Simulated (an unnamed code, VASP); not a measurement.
Two plane-wave programs on BaRu3

```xyz
4
Lattice="4.2139 0.0000 0.0000 0.0000 4.2139 0.0000 0.0000 0.0000 4.2139" Properties=species:S:1:pos:R:3 pbc="T T T"
Ba    0.0000    0.0000    0.0000
Ru    0.0000    2.1070    2.1070
Ru    2.1070    0.0000    2.1070
Ru    2.1070    2.1070    0.0000
```

Alike in both runs: task relaxation of cell and atoms; functional PBE; k mesh 4 × 4 × 4; occupations gaussian, width 0.1 eV; no spin polarisation.

|  | VASP | unnamed code |
| --- | --- | --- |
| version | VASP 6.6.1 | unnamed code |
| potentials or method | VASP PAW PBE potentials, release 64 (Ba_sv, Ru_sv) | scalar-relativistic, plane waves, PAW |
| plane-wave cutoff (eV) | 560 | 420 |
| valence electrons in the cell | 58 | 58 |

|  | VASP | unnamed code | unnamed code less VASP |
| --- | --- | --- | --- |
| gap on the k mesh at the Fermi level, each at its own relaxed structure (eV) | none | none | - |
| relaxed volume (Å³/atom) | 18.50 | 17.92 | -0.585 |
| relaxed length of the cell vector where the two differ most in proportion (Å) | 4.198 | 4.154 | -0.0447 |

A gap of «none» marks a metal or a gap that the smearing closes.

The k mesh is coarse, so the values compare programs but aren't converged. Spin-orbit coupling is off throughout.

How long it took:

- unnamed code: 10 s of wall time on 1 thread of an Arm Neoverse V1, started by `dft run input.yaml --threads 1 --pin off --max-ram 2560MiB --backend cpu --events-out ev --progress --plain --runs-dir out`.

Each run was timed once on a shared host, so it is rough. The unnamed code's time covers its whole relaxation, of 5 steps. The unnamed code was a development build. These times show the scale of the cost.
